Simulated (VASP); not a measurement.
# Sc (I4/mmm) in VASP: a series of runs

Runs on Sc. Level: PBEsol. Tasks: single point.

All numbers are computed with VASP 6.6.1; they aren't measurements. Logs are shortened: lines on timing, memory, paths and dates and some standing lists are left out, and cuts for length are marked.

## Step 1: The cell of the first run

It takes space group I4/mmm (No. 139, tetragonal). The conventional cell has a = 2.970 Å, b = 2.970 Å, c = 4.541 Å, α = 90.00°, β = 90.00°, γ = 90.00°. Sc (site symmetry 4/mmm) has 12 Sc at 2.97 to 3.09 Å within 3.9 Å.

## Step 2: Single point, PBEsol (strain -0.0750 x Voigt [1, 1, 0, 0, 0, 0])

INCAR reads:

```
SYSTEM = Sc
ALGO = Normal
EDIFF = 1E-6
ENCUT = 520
GGA = PS
ISIF = 2
ISMEAR = 0
LASPH = .True.
LCHARG = .False.
LREAL = .False.
LWAVE = .False.
NBANDS = 12
NELM = 80
PREC = Accurate
SIGMA = 0.15
```

KPOINTS reads:

```
k-points
0
Gamma
  18 18 18
  0 0 0
```

POSCAR reads:

```
Sc
1.0
    0.0000000000      2.1002125000      2.2705000000
    2.1002125000      0.0000000000      2.2705000000
    2.1002125000      2.1002125000      0.0000000000
Sc
1
Direct
    0.0000000000      0.0000000000      0.0000000000
```

Potentials or basis: VASP PAW PBE potentials, release 64 (Sc_sv).

Launch:

```bash
> cat potpaw_PBE.64/Sc_sv/POTCAR > POTCAR
> mpirun -np 1 vasp_std > vasp.out
```

OUTCAR:

```text
SYSTEM = Sc
   EDIFF = 1E-6
   ENCUT = 520
   GGA = PS
   ISIF = 2
   ISMEAR = 0
   LASPH = .True.
   LREAL = .False.
   NELM = 80
   PREC = Accurate

 ion  position               nearest neighbor table
   1  0.000  0.000  0.000-

  LATTYP: Found a body centered tetragonal cell.
 ALAT       =     2.9701490014
 C/A-ratio  =     1.5288795269

  Lattice vectors:

 A1 = (  -2.1002125000,   0.0000000000,   2.2705000000)
 A2 = (   2.1002125000,   0.0000000000,   2.2705000000)
 A3 = (   0.0000000000,   2.1002125000,  -2.2705000000)

Analysis of symmetry for initial positions (statically):
=====================================================================
 Subroutine PRICEL returns:
 Original cell was already a primitive cell.

 Routine SETGRP: Setting up the symmetry group for a
 body centered tetragonal supercell.

 Subroutine GETGRP returns: Found 16 space group operations
 (whereof 16 operations were pure point group operations)
 out of a pool of 16 trial point group operations.

The static configuration has the point symmetry D_4h.

Analysis of symmetry for dynamics (positions and initial velocities):
=====================================================================
 Subroutine PRICEL returns:
 Original cell was already a primitive cell.

 Routine SETGRP: Setting up the symmetry group for a
 body centered tetragonal supercell.

 Subroutine GETGRP returns: Found 16 space group operations
 (whereof 16 operations were pure point group operations)
 out of a pool of 16 trial point group operations.

The dynamic configuration has the point symmetry D_4h.

 Subroutine INISYM returns: Found 16 space group operations
 (whereof 16 operations are pure point group operations),
 and found     1 'primitive' translations

----------------------------------------------------------------------------------------

                                     Primitive cell

  volume of cell :      20.0299

  direct lattice vectors                    reciprocal lattice vectors
     0.000000000  2.100212500  2.270500000    -0.238071148  0.238071148  0.220215811
     2.100212500  0.000000000  2.270500000     0.238071148 -0.238071148  0.220215811
     2.100212500  2.100212500  0.000000000     0.238071148  0.238071148 -0.220215811

  length of vectors
     3.092905235  3.092905235  2.970149001     0.402306781  0.402306781  0.402306781

  position of ions in fractional coordinates (direct lattice)
     0.000000000  0.000000000  0.000000000

  ion indices of the primitive-cell ions
   primitive index   ion index
                 1           1

----------------------------------------------------------------------------------------

 KPOINTS: k-points

Automatic generation of k-mesh.
 Grid dimensions read from file:
 generate k-points for:   18   18   18

 Generating k-lattice:

  Cartesian coordinates                     Fractional coordinates (reciprocal lattice)
    -0.013226175  0.013226175  0.012234212     0.055555556  0.000000000  0.000000000
     0.013226175 -0.013226175  0.012234212     0.000000000  0.055555556  0.000000000
     0.013226175  0.013226175 -0.012234212    -0.000000000 -0.000000000  0.055555556

  Length of vectors
     0.022350377  0.022350377  0.022350377

  Shift w.r.t. Gamma in fractional coordinates (k-lattice)
     0.000000000  0.000000000  0.000000000

 Subroutine IBZKPT returns following result:
 ===========================================

 Found    480 irreducible k-points:

 Following reciprocal coordinates:
            Coordinates               Weight
  0.000000  0.000000  0.000000      1.000000
  0.055556 -0.000000  0.000000      8.000000
  0.111111 -0.000000  0.000000      8.000000
  0.166667  0.000000  0.000000      8.000000
  0.222222  0.000000  0.000000      8.000000
  0.277778  0.000000  0.000000      8.000000
[... 16 lines left out ...]
 -0.277778  0.055556  0.000000      8.000000
 -0.222222  0.055556  0.000000      8.000000
 [... further k-points ...]
   k-points           NKPTS =    480   k-points in BZ     NKDIM =    480   number of bands    NBANDS=     12
   number of dos      NEDOS =    301   number of ions     NIONS =      1
   total plane-waves  NPLWV =  13824
   dimension x,y,z NGX =    24 NGY =   24 NGZ =   24
   dimension x,y,z NGXF=    48 NGYF=   48 NGZF=   48
   ions per type =               1
   NGX,Y,Z   is equivalent  to a cutoff of  12.90, 12.90, 13.43 a.u.
   NGXF,Y,Z  is equivalent  to a cutoff of  25.80, 25.80, 26.87 a.u.
 SYSTEM =  Sc
   PREC   = accura    normal or accurate (medium, high low for compatibility)
   ISTART =      0    job   : 0-new  1-cont  2-samecut
   ICHARG =      2    charge: 1-file 2-atom 10-const
   ISPIN  =      1    spin polarized calculation?
   LNONCOLLINEAR =      F non collinear calculations
   LSORBIT =      F    spin-orbit coupling
   LASPH  =      T    aspherical Exc in radial PAW
   ENCUT  =  520.0 eV  38.22 Ry    6.18 a.u.   5.75  5.75  5.52*2*pi/ulx,y,z
   NELM   =     80;   NELMIN=  2; NELMDL= -5     # of ELM steps
   EDIFF  = 0.1E-05   stopping-criterion for ELM
   LREAL  =      F    real-space projection
   EDIFFG = 0.1E-04   stopping-criterion for IOM
   NSW    =      0    number of steps for IOM
   IBRION =     -1    ionic relax: 0-MD 1-quasi-New 2-CG
   NFREE  =      0    steps in history (QN), initial steepest desc. (CG)
   ISIF   =      2    stress and relaxation
   ISYM   =      2    0-nonsym 1-usesym 2-fastsym
   POTIM  = 0.5000    time-step for ionic-motion
   TEBEG  =    0.0;   TEEND  =   0.0 temperature during run
   PSTRESS=    0.0 pullay stress
   NELECT =      11.0000    total number of electrons
   NUPDOWN=      -1.0000    fix difference up-down
   EMIN   =  10.00;   EMAX   =-10.00  energy-range for DOS
   EFERMI =   0.00;   METHOD = LEGACY
   ISMEAR =     0;   SIGMA  =   0.15  broadening in eV -4-tet -1-fermi 0-gaus
   EFERMI_NEDOS =   21; number of points for ismear=-14 and -15
   IALGO  =     38    algorithm
   IMIX   =      4    mixing-type and parameters
     AMIX     =   0.40;   BMIX     =  1.00
     AMIX_MAG =   1.60;   BMIX_MAG =  1.00
  volume/ion in A,a.u.               =      20.03       135.17
  Fermi-wavevector in a.u.,A,eV,Ry     =   1.340643  2.533447 24.454064  1.797323
  Thomas-Fermi vector in A             =   2.468939
   LORBIT       =      0    0 simple, 1 ext, 2 COOP (PROOUT), +10 PAW based schemes
   GGA     = PS    functional components
   LHFCALC =     F    Hartree Fock is set to
   AEXX    =    0.0000 exact exchange contribution
   IVDW    =     0    specifies the selected vdW correction
   LEPSILON=     F    determine dielectric tensor
   LRPA    =     F    only Hartree local field effects (RPA)
 non-spin polarized calculation
 Gauss-broadening in eV      SIGMA  =   0.15
  energy-cutoff  :      520.00
  volume of cell :       20.03
 maximum number of plane-waves:       552
   NGX = 11   NGY = 11   NGZ = 11

 number of electron      10.9999999 magnetization

 Free energy of the ion-electron system (eV)
  ---------------------------------------------------
  ext. energy  EPLUGINS =         0.00000000
  ---------------------------------------------------
  free energy    TOTEN  =        -6.44448277 eV

  energy without entropy =       -6.42840758  energy(sigma->0) =       -6.43644517

 E-fermi :   4.9351     XC(G=0): -10.8693

 val. band max:        4.9343848303   @ k =  -0.2778   0.1667   0.4444
 cond. band min:       4.9366776802   @ k =  -0.2778   0.2222   0.1111
 fundamental gap:      0.0022928498
 Fermi energy:         4.9351090735

 k-point     1 :       0.0000    0.0000    0.0000
  band No.  band energies     occupation
      1     -43.7746      2.00000
      2     -22.1000      2.00000
      3     -22.0944      2.00000
      4     -22.0944      2.00000
      5      -0.5860      2.00000
      6       6.3643      0.00000
      7       7.0254      0.00000
      8       7.0254      0.00000
      9       8.1437      0.00000
     10       8.9637      0.00000
     11      18.7321      0.00000
     12      21.7282      0.00000

 k-point     2 :       0.0556   -0.0000    0.0000
  band No.  band energies     occupation
      1     -43.7703      2.00000
      2     -22.1217      2.00000
      3     -22.1025      2.00000
      4     -22.0962      2.00000
      5      -0.4898      2.00000
      6       6.3733      0.00000
      7       6.9738      0.00000
      8       7.0643      0.00000
      9       8.1259      0.00000
     10       8.9237      0.00000
     11      18.8553      0.00000
     12      21.5753      0.00000

 k-point     3 :       0.1111   -0.0000    0.0000
  band No.  band energies     occupation
      1     -43.7577      2.00000
      2     -22.1947      2.00000
      3     -22.1147      2.00000
      4     -22.1014      2.00000
      5      -0.2082      2.00000
      6       6.3446      0.00000
      7       6.8733      0.00000
      8       7.1695      0.00000
      9       8.1020      0.00000
     10       8.8223      0.00000
     11      19.1519      0.00000
     12      20.7122      0.00000
[... 286 lines left out ...]
 k-point    23 :      -0.2778    0.0556    0.0000
  band No.  band energies     occupation
      1     -43.6760      2.00000
      2     -22.6418      2.00000
      3     -22.2051      2.00000
      4     -22.1245      2.00000
      5       1.7710      2.00000
      6       5.5149      0.00000
      7       6.5917      0.00000
      8       7.3427      0.00000
      9       8.6964      0.00000
     10       9.1314      0.00000
     11      16.3521      0.00000
     12      19.0346      0.00000

 k-point    24 :      -0.2222    0.0556    0.0000
  band No.  band energies     occupation
      1     -43.7008      2.00000
      2     -22.5096      2.00000
      3     -22.1802      2.00000
      4     -22.1137      2.00000
      5       1.1298      2.00000
      6       5.7525      0.00000
      7       6.7064      0.00000
      8       7.4328      0.00000
      9       8.4780      0.00000
     10       8.7310      0.00000
     11      17.5556      0.00000
     12      19.4700      0.00000

 [... further k-points ...]

------------------------ aborting loop because EDIFF is reached ----------------------------------------

  FORCE on cell =-STRESS in cart. coord.  units (eV):
  Direction    XX          YY          ZZ          XY          YZ          ZX
  --------------------------------------------------------------------------------------
  -------------------------------------------------------------------------------------
  Total        1.5450742      1.5450742      1.1891609      0.0000000      0.0000000     -0.0000000
  in kB      123.5896028    123.5896028     95.1203027      0.0000000      0.0000000     -0.0000000
  external PRESSURE =     114.0998361 kB  Pullay stress =       0.0000000 kB

 VOLUME and BASIS-vectors are now :
 -----------------------------------------------------------------------------
  energy-cutoff  :      520.00
  volume of cell :       20.03
      direct lattice vectors                 reciprocal lattice vectors
     0.000000000  2.100212500  2.270500000    -0.238071148  0.238071148  0.220215811
     2.100212500  0.000000000  2.270500000     0.238071148 -0.238071148  0.220215811
     2.100212500  2.100212500  0.000000000     0.238071148  0.238071148 -0.220215811

 POSITION                                       TOTAL-FORCE (eV/Angst)
 -----------------------------------------------------------------------------------
      0.00000      0.00000      0.00000         0.000000      0.000000      0.000000
 -----------------------------------------------------------------------------------
    total drift:                                0.000000      0.000000      0.000000

  FREE ENERGIE OF THE ION-ELECTRON SYSTEM (eV)
  ---------------------------------------------------
  free  energy   TOTEN  =        -6.4444827679 eV

  energy  without entropy=       -6.4284075767  energy(sigma->0) =       -6.43644517
```

Run time: 31 s. Hardware: 1 thread of Intel Xeon 6975P-C (Granite Rapids), shared host; peak memory 0.22 GiB.

Results:

```yaml
Free_energy: -6.4445 eV
Pressure: 11.4 GPa
Band_gap_on_the_k_mesh: zero (an odd number of electrons rules out a gap without spin polarisation)
```

Levels at points of the mesh, in eV from the Fermi level:
```tsv
k point	band 2	band 3	band 4	band 5	band 6	band 7	band 8	band 9
(0.00, 0.00, 0.00)	-27.04	-27.03	-27.03	-5.52	1.43	2.09	2.09	3.21
(0.50, 0.00, 0.00)	-27.84	-27.17	-27.09	-2.03	0.79	1.35	2.04	4.71
(0.50, 0.50, 0.00)	-27.75	-27.24	-27.24	-2.05	-0.85	1.99	4.89	5.14
(0.50, 0.00, 0.50)	-27.78	-27.41	-27.27	-2.01	-1.02	3.28	4.77	4.88
```

Caveat: the cell differs from its parent crystal (strain -0.0750 x Voigt [1, 1, 0, 0, 0, 0]); the cell stands under pressure; the PAW data sets were made with another functional, which shifts forces and pressure a little.

## Step 3: Single point, PBEsol (strain -0.0375 x Voigt [1, 1, 0, 0, 0, 0])

INCAR reads:

```
PREC = Accurate
ENCUT = 520
EDIFF = 1E-7
ISMEAR = 0
SIGMA = 0.15
LREAL = False
LASPH = True
NELM = 60
ALGO = Fast
ISIF = 2
LWAVE = False
LCHARG = False
GGA = PS
NBANDS = 12
```

KPOINTS reads:

```
regular mesh
0
Gamma
  18 18 18
```

POSCAR reads:

```
Sc
1.0
    0.0000000000      2.1853562500      2.2705000000
    2.1853562500      0.0000000000      2.2705000000
    2.1853562500      2.1853562500      0.0000000000
Sc
1
Direct
    0.0000000000      0.0000000000      0.0000000000
```

Potentials or basis: VASP PAW PBE potentials, release 64 (Sc_sv).

Launch:

```bash
> cat potpaw_PBE.64/Sc_sv/POTCAR > POTCAR
> mpirun -np 1 vasp_std > vasp.out
```

OUTCAR:

```text
PREC = Accurate
   ENCUT = 520
   EDIFF = 1E-7
   ISMEAR = 0
   LREAL = False
   LASPH = True
   NELM = 60
   ISIF = 2
   GGA = PS

 ion  position               nearest neighbor table
   1  0.000  0.000  0.000-

  LATTYP: Found a body centered tetragonal cell.
 ALAT       =     3.0905604474
 C/A-ratio  =     1.4693127921

  Lattice vectors:

 A1 = (  -2.1853562500,   0.0000000000,   2.2705000000)
 A2 = (   2.1853562500,   0.0000000000,   2.2705000000)
[... 540 lines left out ...]
     12      18.3669      0.00000

 [... further k-points ...]

------------------------ aborting loop because EDIFF is reached ----------------------------------------

  FORCE on cell =-STRESS in cart. coord.  units (eV):
  Direction    XX          YY          ZZ          XY          YZ          ZX
  --------------------------------------------------------------------------------------
  -------------------------------------------------------------------------------------
  Total        0.7652681      0.7652681      0.5904019      0.0000000     -0.0000000     -0.0000000
  in kB       56.5364036     56.5364036     43.6176606      0.0000000     -0.0000000     -0.0000000
  external PRESSURE =      52.2301560 kB  Pullay stress =       0.0000000 kB

 VOLUME and BASIS-vectors are now :
 -----------------------------------------------------------------------------
  energy-cutoff  :      520.00
  volume of cell :       21.69
      direct lattice vectors                 reciprocal lattice vectors
     0.000000000  2.185356250  2.270500000    -0.228795648  0.228795648  0.220215811
     2.185356250  0.000000000  2.270500000     0.228795648 -0.228795648  0.220215811
     2.185356250  2.185356250  0.000000000     0.228795648  0.228795648 -0.220215811

 POSITION                                       TOTAL-FORCE (eV/Angst)
 -----------------------------------------------------------------------------------
      0.00000      0.00000      0.00000        -0.000000      0.000000      0.000000
 -----------------------------------------------------------------------------------
    total drift:                                0.000000      0.000000      0.000000

  FREE ENERGIE OF THE ION-ELECTRON SYSTEM (eV)
  ---------------------------------------------------
  free  energy   TOTEN  =        -6.5368861470 eV

  energy  without entropy=       -6.5188337919  energy(sigma->0) =       -6.52785997
```

stdout:

```text
POSCAR found type information on POSCAR Sc
 POSCAR found :  1 types and       1 ions
 scaLAPACK will be used
 -----------------------------------------------------------------------------
|                                                                             |
|                                                                             |
|     You enforced a specific xc type in the INCAR file but a different       |
|     I HOPE YOU KNOW WHAT YOU ARE DOING!                                     |
|                                                                             |
 -----------------------------------------------------------------------------

 LDA part: xc-table for (Slater+PW92), standard interpolation
 POSCAR, INCAR and KPOINTS ok, starting setup
 FFT: planning ... GRIDC
 FFT: planning ... GRID_SOFT
 FFT: planning ... GRID
 WAVECAR not read
 entering main loop
```

It took 46 s on 1 thread of Intel Xeon 6975P-C (Granite Rapids), shared host; peak memory 0.23 GiB.

Results:

* Free energy: -6.5369 eV
* Pressure: 5.2 GPa
* Band gap on the k mesh: zero (an odd number of electrons rules out a gap without spin polarisation)

Levels at points of the mesh, in eV from the Fermi level:
| k point | band 3 | band 4 | band 5 | band 6 | band 7 | band 8 |
| --- | --- | --- | --- | --- | --- | --- |
| (0.00, 0.00, 0.00) | -27.30 | -27.30 | -5.42 | 1.56 | 1.85 | 1.85 |
| (0.50, 0.00, 0.00) | -27.39 | -27.36 | -1.93 | 0.53 | 1.45 | 1.77 |
| (0.50, 0.50, 0.00) | -27.49 | -27.49 | -1.84 | -0.77 | 2.03 | 4.47 |
| (0.50, 0.00, 0.50) | -27.55 | -27.50 | -1.80 | -0.86 | 2.63 | 4.43 |

Caveat: the cell differs from its parent crystal (strain -0.0375 x Voigt [1, 1, 0, 0, 0, 0]); the cell stands under pressure; the PAW data sets were made with another functional, which shifts forces and pressure a little.

## Step 4: Single point, PBEsol (strain +0.0375 x Voigt [1, 1, 0, 0, 0, 0])

INCAR reads:

```
ALGO = Normal
EDIFF = 1E-7
ENCUT = 520
GGA = PS
ISIF = 2
ISMEAR = 0
LASPH = T
LCHARG = F
LREAL = F
LWAVE = F
NBANDS = 12
NELM = 100
PREC = Accurate
SIGMA = 0.15
```

KPOINTS reads:

```
k-points
0
Gamma
  18 18 18
```

POSCAR reads:

```
Sc
1.0
    0.0000000000      2.3556437500      2.2705000000
    2.3556437500      0.0000000000      2.2705000000
    2.3556437500      2.3556437500      0.0000000000
Sc
1
Direct
    0.0000000000      0.0000000000      0.0000000000
```

Launch:

```bash
> cat potpaw_PBE.64/Sc_sv/POTCAR > POTCAR
> mpirun -np 1 vasp_std > vasp.out
```

Run time: 42 s. Hardware: 1 thread of Intel Xeon 6975P-C (Granite Rapids), shared host; peak memory 0.25 GiB.

Results (log left out):

| Item | Value |
| --- | --- |
| Free energy | -6.5522 eV |
| Pressure | -3.2 GPa |
| Band gap on the k mesh | zero (an odd number of electrons rules out a gap without spin polarisation) |

Stress tensor (GPa, compression positive):
```
-3.47  0.00  0.00
 0.00 -3.47  0.00
 0.00  0.00 -2.53
```

Levels at points of the mesh, in eV from the Fermi level:
```tsv
k point	band 3	band 4	band 5	band 6	band 7	band 8
(0.00, 0.00, 0.00)	-27.80	-27.80	-5.15	1.47	1.47	1.70
(0.50, 0.00, 0.00)	-27.86	-27.84	-1.75	0.20	1.31	1.57
(0.50, 0.50, 0.00)	-27.95	-27.95	-1.44	-0.65	2.20	3.75
(0.50, 0.00, 0.50)	-27.94	-27.91	-1.50	-0.57	1.67	3.75
```

Caveat: the cell differs from its parent crystal (strain +0.0375 x Voigt [1, 1, 0, 0, 0, 0]); the cell stands under tension; the PAW data sets were made with another functional, which shifts forces and pressure a little.

## Step 5: Summary

```tsv
cell	gap on the mesh (eV)	pressure (GPa)
a = 3.093, b = 3.093, c = 2.970 Å, angles 61.3, 61.3, 57.4°, 1 atom	none	11.4
a = 3.151, b = 3.151, c = 3.091 Å, angles 60.6, 60.6, 58.7°, 1 atom	none	5.2
a = 3.272, b = 3.272, c = 3.331 Å, angles 59.4, 59.4, 61.2°, 1 atom	none	-3.2
```

Alike in all rows: task single point; level PBEsol; potentials or basis VASP PAW PBE potentials, release 64 (Sc_sv); no spin polarisation; k mesh 18 × 18 × 18; cutoff (eV) 520; smearing gaussian 0.15 eV.

Caveats: the PAW data sets were made with another functional, which shifts forces and pressure a little; the cell stands under pressure (at least some runs); the cell stands under tension (at least some runs).

Total energies depend on the potentials used, so only differences within one code and one set of settings carry meaning.
